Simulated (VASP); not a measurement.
# Zr3TaZn (Pm-3m) in VASP: single point with PBE

Aim: the single point of Zr3TaZn with PBE.

Program: VASP 6.6.1. These are calculated values, not measurements. Logs are shortened: lines on timing, memory, paths and dates and some standing lists are left out, and cuts for length are marked.

## (1) The cell of the first run

The structure is cubic, space group Pm-3m (No. 221). Conventional cell: a = 4.906 Å, b = 4.906 Å, c = 4.906 Å, α = 90.00°, β = 90.00°, γ = 90.00°. Within 3.2 Å of Zr (site symmetry 4/mmm) lie 2 Zn at 2.45 Å. Ta (site symmetry m-3m) has 12 Zr at 3.47 Å and 8 Zn at 4.25 Å within 4.6 Å. Zn (site symmetry m-3m) has 6 Zr at 2.45 Å within 3.2 Å.

The cell was generated, and may not be a known phase.

## (2) Single point, PBE, collinear spin

Input file INCAR:

```
SYSTEM = Zr3TaZn
ALGO = Fast ; EDIFF = 1E-6
ENCUT = 520 ; GGA = PE
ISIF = 2 ; ISMEAR = 0
ISPIN = 2 ; LASPH = .True.
LCHARG = .False. ; LMAXMIX = 4
LORBIT = 11 ; LREAL = .False.
LWAVE = .False. ; MAGMOM = 0 0 0 0.65 0
NBANDS = 42 ; NELM = 150
PREC = Accurate ; SIGMA = 0.1
```

Input file KPOINTS:

```
k-points
0
Gamma
  8 8 8
  0 0 0
```

Input file POSCAR:

```
Zr3TaZn
1.0
    4.9063531306      0.0000000000      0.0000000000
    0.0000000000      4.9063531306      0.0000000000
    0.0000000000      0.0000000000      4.9063531306
Zr Ta Zn
3 1 1
Direct
    0.0000000000      0.5000000000      0.5000000000
    0.5000000000      0.0000000000      0.5000000000
    0.5000000000      0.5000000000      0.0000000000
    0.0000000000      0.0000000000      0.0000000000
    0.5000000000      0.5000000000      0.5000000000
```

Potentials or basis: VASP PAW PBE potentials, release 64 (Zr_sv, Ta_pv, Zn).

Started as:

```
> cat potpaw_PBE.64/Zr_sv/POTCAR potpaw_PBE.64/Ta_pv/POTCAR potpaw_PBE.64/Zn/POTCAR > POTCAR
> mpirun -np 1 vasp_std > vasp.out
```

OUTCAR:

```text
SYSTEM = Zr3TaZn
   EDIFF = 1E-6
   ENCUT = 520
   GGA = PE
   ISIF = 2
   ISMEAR = 0
   ISPIN = 2
   LASPH = .True.
   LORBIT = 11
   LREAL = .False.
   NELM = 150
   PREC = Accurate

 ion  position               nearest neighbor table
   1  0.000  0.500  0.500-   5 2.45   5 2.45   4 3.47   2 3.47   3 3.47   4 3.47   2 3.47   4 3.47
                             4 3.47   2 3.47   3 3.47   3 3.47   3 3.47   2 3.47
   2  0.500  0.000  0.500-   5 2.45   5 2.45   4 3.47   1 3.47   3 3.47   4 3.47   1 3.47   3 3.47
                             3 3.47   3 3.47   1 3.47   4 3.47   4 3.47   1 3.47
   3  0.500  0.500  0.000-   5 2.45   5 2.45   4 3.47   1 3.47   1 3.47   2 3.47   2 3.47   2 3.47
                             4 3.47   2 3.47   1 3.47   4 3.47   1 3.47   4 3.47
   4  0.000  0.000  0.000-   1 3.47   2 3.47   3 3.47   1 3.47   2 3.47   1 3.47   3 3.47   1 3.47
                             2 3.47   3 3.47   2 3.47   3 3.47
   5  0.500  0.500  0.500-   1 2.45   2 2.45   3 2.45   3 2.45   2 2.45   1 2.45

  LATTYP: Found a simple cubic cell.
 ALAT       =     4.9063531306

  Lattice vectors:

 A1 = (   4.9063531306,   0.0000000000,   0.0000000000)
 A2 = (   0.0000000000,   4.9063531306,   0.0000000000)
 A3 = (   0.0000000000,   0.0000000000,   4.9063531306)

Analysis of symmetry for initial positions (statically):
=====================================================================
 Subroutine PRICEL returns:
 Original cell was already a primitive cell.

 Routine SETGRP: Setting up the symmetry group for a
 simple cubic supercell.

 Subroutine GETGRP returns: Found 48 space group operations
 (whereof 48 operations were pure point group operations)
 out of a pool of 48 trial point group operations.

The static configuration has the point symmetry O_h .

Analysis of symmetry for dynamics (positions and initial velocities):
=====================================================================
 Subroutine PRICEL returns:
 Original cell was already a primitive cell.

 Routine SETGRP: Setting up the symmetry group for a
 simple cubic supercell.

 Subroutine GETGRP returns: Found 48 space group operations
 (whereof 48 operations were pure point group operations)
 out of a pool of 48 trial point group operations.

The dynamic configuration has the point symmetry O_h .

Analysis of structural, dynamic, and magnetic symmetry:
=====================================================================
 Subroutine PRICEL returns:
 Original cell was already a primitive cell.

 Routine SETGRP: Setting up the symmetry group for a
 simple cubic supercell.

 Subroutine GETGRP returns: Found 48 space group operations
 (whereof 48 operations were pure point group operations)
 out of a pool of 48 trial point group operations.

The overall configuration has the point symmetry O_h .

 Subroutine INISYM returns: Found 48 space group operations
 (whereof 48 operations are pure point group operations),
 and found     1 'primitive' translations

----------------------------------------------------------------------------------------

                                     Primitive cell

  volume of cell :     118.1072

  direct lattice vectors                    reciprocal lattice vectors
     4.906353131  0.000000000  0.000000000     0.203817372  0.000000000  0.000000000
     0.000000000  4.906353131  0.000000000     0.000000000  0.203817372  0.000000000
     0.000000000  0.000000000  4.906353131     0.000000000  0.000000000  0.203817372

  length of vectors
     4.906353131  4.906353131  4.906353131     0.203817372  0.203817372  0.203817372

  position of ions in fractional coordinates (direct lattice)
     0.000000000  0.500000000  0.500000000
     0.500000000  0.000000000  0.500000000
     0.500000000  0.500000000  0.000000000
     0.000000000  0.000000000  0.000000000
     0.500000000  0.500000000  0.500000000

  ion indices of the primitive-cell ions
   primitive index   ion index
                 1           1
                 2           2
                 3           3
                 4           4
                 5           5

----------------------------------------------------------------------------------------

 KPOINTS: k-points

Automatic generation of k-mesh.
 Grid dimensions read from file:
 generate k-points for:    8    8    8

 Generating k-lattice:

  Cartesian coordinates                     Fractional coordinates (reciprocal lattice)
     0.025477171  0.000000000  0.000000000     0.125000000  0.000000000  0.000000000
     0.000000000  0.025477171  0.000000000     0.000000000  0.125000000  0.000000000
     0.000000000  0.000000000  0.025477171     0.000000000  0.000000000  0.125000000

  Length of vectors
     0.025477171  0.025477171  0.025477171

  Shift w.r.t. Gamma in fractional coordinates (k-lattice)
     0.000000000  0.000000000  0.000000000

 Subroutine IBZKPT returns following result:
 ===========================================

 Found     35 irreducible k-points:

 Following reciprocal coordinates:
            Coordinates               Weight
  0.000000  0.000000  0.000000      1.000000
  0.125000  0.000000  0.000000      6.000000
  0.250000  0.000000  0.000000      6.000000
  0.375000  0.000000  0.000000      6.000000
  0.500000  0.000000  0.000000      3.000000
  0.125000  0.125000  0.000000     12.000000
[... 16 lines left out ...]
  0.375000  0.375000  0.125000     24.000000
  0.500000  0.375000  0.125000     24.000000
 [... further k-points ...]
   k-points           NKPTS =     35   k-points in BZ     NKDIM =     35   number of bands    NBANDS=     42
   number of dos      NEDOS =    301   number of ions     NIONS =      5
   total plane-waves  NPLWV =  46656
   dimension x,y,z NGX =    36 NGY =   36 NGZ =   36
   dimension x,y,z NGXF=    72 NGYF=   72 NGZF=   72
   ions per type =               3   1   1
   NGX,Y,Z   is equivalent  to a cutoff of  12.20, 12.20, 12.20 a.u.
   NGXF,Y,Z  is equivalent  to a cutoff of  24.40, 24.40, 24.40 a.u.
 SYSTEM =  Zr3TaZn
   PREC   = accura    normal or accurate (medium, high low for compatibility)
   ISTART =      0    job   : 0-new  1-cont  2-samecut
   ICHARG =      2    charge: 1-file 2-atom 10-const
   ISPIN  =      2    spin polarized calculation?
   LNONCOLLINEAR =      F non collinear calculations
   LSORBIT =      F    spin-orbit coupling
   LASPH  =      T    aspherical Exc in radial PAW
   ENCUT  =  520.0 eV  38.22 Ry    6.18 a.u.   9.12  9.12  9.12*2*pi/ulx,y,z
   NELM   =    150;   NELMIN=  2; NELMDL= -5     # of ELM steps
   EDIFF  = 0.1E-05   stopping-criterion for ELM
   LREAL  =      F    real-space projection
   EDIFFG = 0.1E-04   stopping-criterion for IOM
   NSW    =      0    number of steps for IOM
   IBRION =     -1    ionic relax: 0-MD 1-quasi-New 2-CG
   NFREE  =      0    steps in history (QN), initial steepest desc. (CG)
   ISIF   =      2    stress and relaxation
   ISYM   =      2    0-nonsym 1-usesym 2-fastsym
   POTIM  = 0.5000    time-step for ionic-motion
   TEBEG  =    0.0;   TEEND  =   0.0 temperature during run
   PSTRESS=    0.0 pullay stress
   NELECT =      59.0000    total number of electrons
   NUPDOWN=      -1.0000    fix difference up-down
   EMIN   =  10.00;   EMAX   =-10.00  energy-range for DOS
   EFERMI =   0.00;   METHOD = LEGACY
   ISMEAR =     0;   SIGMA  =   0.10  broadening in eV -4-tet -1-fermi 0-gaus
   EFERMI_NEDOS =   21; number of points for ismear=-14 and -15
   IALGO  =     68    algorithm
   IMIX   =      4    mixing-type and parameters
     AMIX     =   0.40;   BMIX     =  1.00
     AMIX_MAG =   1.60;   BMIX_MAG =  1.00
  volume/ion in A,a.u.               =      23.62       159.41
  Fermi-wavevector in a.u.,A,eV,Ry     =   1.298973  2.454703 22.957520  1.687330
  Thomas-Fermi vector in A             =   2.430267
   LORBIT       =     11    0 simple, 1 ext, 2 COOP (PROOUT), +10 PAW based schemes
   GGA     = PE    functional components
   LHFCALC =     F    Hartree Fock is set to
   AEXX    =    0.0000 exact exchange contribution
   IVDW    =     0    specifies the selected vdW correction
   LEPSILON=     F    determine dielectric tensor
   LRPA    =     F    only Hartree local field effects (RPA)
 spin polarized calculation
 RMM-DIIS sequential band-by-band and
 Gauss-broadening in eV      SIGMA  =   0.10
  energy-cutoff  :      520.00
  volume of cell :      118.11
 maximum number of plane-waves:      3197
   NGX = 19   NGY = 19   NGZ = 19

 number of electron      58.9999994 magnetization       0.0104250

 Free energy of the ion-electron system (eV)
  ---------------------------------------------------
  ext. energy  EPLUGINS =         0.00000000
  ---------------------------------------------------
  free energy    TOTEN  =       -33.94009237 eV

  energy without entropy =      -33.88733348  energy(sigma->0) =      -33.91371292

 E-fermi :   5.9379     XC(G=0): -10.7305

 val. band max:        5.9350240578   @ k =   0.2500   0.2500   0.1250
 cond. band min:       5.9433928067   @ k =   0.5000   0.3750   0.2500
 fundamental gap:      0.0083687489
 Fermi energy:         5.9379342784

 spin component 1

 k-point     1 :       0.0000    0.0000    0.0000
  band No.  band energies     occupation
      1     -42.8455      1.00000
      2     -42.7914      1.00000
      3     -42.7914      1.00000
      4     -28.8442      1.00000
      5     -28.8442      1.00000
      6     -28.8442      1.00000
[... 33 lines left out ...]
     40      10.1372      0.00000
     41      10.3536      0.00000

 k-point     2 :       0.1250    0.0000    0.0000
  band No.  band energies     occupation
      1     -42.8436      1.00000
      2     -42.7931      1.00000
      3     -42.7914      1.00000
      4     -28.8442      1.00000
      5     -28.8441      1.00000
      6     -28.8441      1.00000
[... 957 lines left out ...]
     40       9.2937      0.00000
     41       9.5481      0.00000

 k-point    24 :       0.5000    0.3750    0.1250
  band No.  band energies     occupation
      1     -42.8151      1.00000
      2     -42.8080      1.00000
      3     -42.8023      1.00000
      4     -28.8450      1.00000
      5     -28.8449      1.00000
      6     -28.8438      1.00000
[... 33 lines left out ...]
     40       9.1013      0.00000
     41      10.0128      0.00000

 [... further k-points ...]

 spin component 2

 k-point     1 :       0.0000    0.0000    0.0000
  band No.  band energies     occupation
      1     -42.8452      1.00000
      2     -42.7911      1.00000
      3     -42.7911      1.00000
      4     -28.8417      1.00000
      5     -28.8417      1.00000
      6     -28.8417      1.00000
[... 33 lines left out ...]
     40      10.2272      0.00000
     41      10.3523      0.00000

 k-point     2 :       0.1250    0.0000    0.0000
  band No.  band energies     occupation
      1     -42.8433      1.00000
      2     -42.7928      1.00000
      3     -42.7911      1.00000
      4     -28.8417      1.00000
      5     -28.8416      1.00000
      6     -28.8416      1.00000
[... 957 lines left out ...]
     40       9.2949      0.00000
     41       9.5549      0.00000

 k-point    24 :       0.5000    0.3750    0.1250
  band No.  band energies     occupation
      1     -42.8148      1.00000
      2     -42.8077      1.00000
      3     -42.8020      1.00000
      4     -28.8425      1.00000
      5     -28.8424      1.00000
      6     -28.8413      1.00000
[... 33 lines left out ...]
     40       9.1028      0.00000
     41      10.0035      0.00000

 [... further k-points ...]

 [bands above 41 left out]

------------------------ aborting loop because EDIFF is reached ----------------------------------------

  FORCE on cell =-STRESS in cart. coord.  units (eV):
  Direction    XX          YY          ZZ          XY          YZ          ZX
  --------------------------------------------------------------------------------------
  -------------------------------------------------------------------------------------
  Total        0.0733543      0.0733543      0.0733543      0.0000000      0.0000000     -0.0000000
  in kB        0.9950838      0.9950838      0.9950838      0.0000000      0.0000000     -0.0000000
  external PRESSURE =       0.9950838 kB  Pullay stress =       0.0000000 kB

 VOLUME and BASIS-vectors are now :
 -----------------------------------------------------------------------------
  energy-cutoff  :      520.00
  volume of cell :      118.11
      direct lattice vectors                 reciprocal lattice vectors
     4.906353131  0.000000000  0.000000000     0.203817372  0.000000000  0.000000000
     0.000000000  4.906353131  0.000000000     0.000000000  0.203817372  0.000000000
     0.000000000  0.000000000  4.906353131     0.000000000  0.000000000  0.203817372

 POSITION                                       TOTAL-FORCE (eV/Angst)
 -----------------------------------------------------------------------------------
      0.00000      2.45318      2.45318         0.000000      0.000000      0.000000
      2.45318      0.00000      2.45318         0.000000      0.000000      0.000000
      2.45318      2.45318      0.00000         0.000000      0.000000      0.000000
      0.00000      0.00000      0.00000         0.000000      0.000000      0.000000
      2.45318      2.45318      2.45318         0.000000      0.000000      0.000000
 -----------------------------------------------------------------------------------
    total drift:                                0.000000      0.000000      0.000000

  FREE ENERGIE OF THE ION-ELECTRON SYSTEM (eV)
  ---------------------------------------------------
  free  energy   TOTEN  =       -33.9400923655 eV

  energy  without entropy=      -33.8873334788  energy(sigma->0) =      -33.91371292

 total charge

# of ion       s       p       d       tot
------------------------------------------
    1        2.198   5.973   1.580   9.751
    2        2.198   5.973   1.580   9.751
    3        2.198   5.973   1.580   9.751
    4        0.333   6.050   2.059   8.442
    5        0.887   0.812   9.698  11.396
--------------------------------------------------
tot          7.813  24.781  16.498  49.091

 magnetization (x)

# of ion       s       p       d       tot
------------------------------------------
    1       -0.000   0.000   0.000   0.000
    2       -0.000   0.000   0.000   0.000
    3       -0.000   0.000   0.000   0.000
    4        0.000   0.000   0.004   0.004
    5       -0.000   0.000   0.000   0.000
--------------------------------------------------
tot         -0.000   0.001   0.005   0.006
```

It took 15 min on 1 thread of Intel Xeon (Emerald Rapids), shared host; peak memory 0.43 GiB.

Results:

```yaml
Free_energy: -33.9401 eV
Pressure: 0.1 GPa
Net_moment: 0.01 μB per cell
Valence_electrons_inside_the_program's_atomic_spheres: Zr 9.75; Ta 8.44; Zn 11.40
```

Levels at points of the mesh, in eV from the Fermi level:
Spin up:
```tsv
k point	band 27	band 28	band 29	band 30	band 31	band 32	band 33	band 34
(0.00, 0.00, 0.00)	-1.29	0.96	0.96	0.96	1.01	1.01	1.01	2.66
(0.50, 0.00, 0.00)	-0.71	-0.54	-0.18	-0.15	-0.15	0.96	1.31	1.48
(0.50, 0.50, 0.00)	-0.40	-0.40	-0.26	-0.26	-0.21	-0.07	1.17	1.17
(0.50, 0.50, 0.50)	-0.21	-0.21	0.49	0.49	0.49	0.62	0.62	0.93
```
Spin down:
```csv
k point,band 27,band 28,band 29,band 30,band 31,band 32,band 33,band 34
"(0.00, 0.00, 0.00)",-1.28,0.96,0.96,0.96,1.01,1.01,1.01,2.66
"(0.50, 0.00, 0.00)",-0.71,-0.54,-0.18,-0.15,-0.15,0.97,1.31,1.48
"(0.50, 0.50, 0.00)",-0.39,-0.39,-0.26,-0.26,-0.21,-0.07,1.17,1.17
"(0.50, 0.50, 0.50)",-0.21,-0.21,0.49,0.49,0.49,0.62,0.62,0.93
```

Caveat: spin-orbit coupling is left out, which moves the levels of the heavy elements.
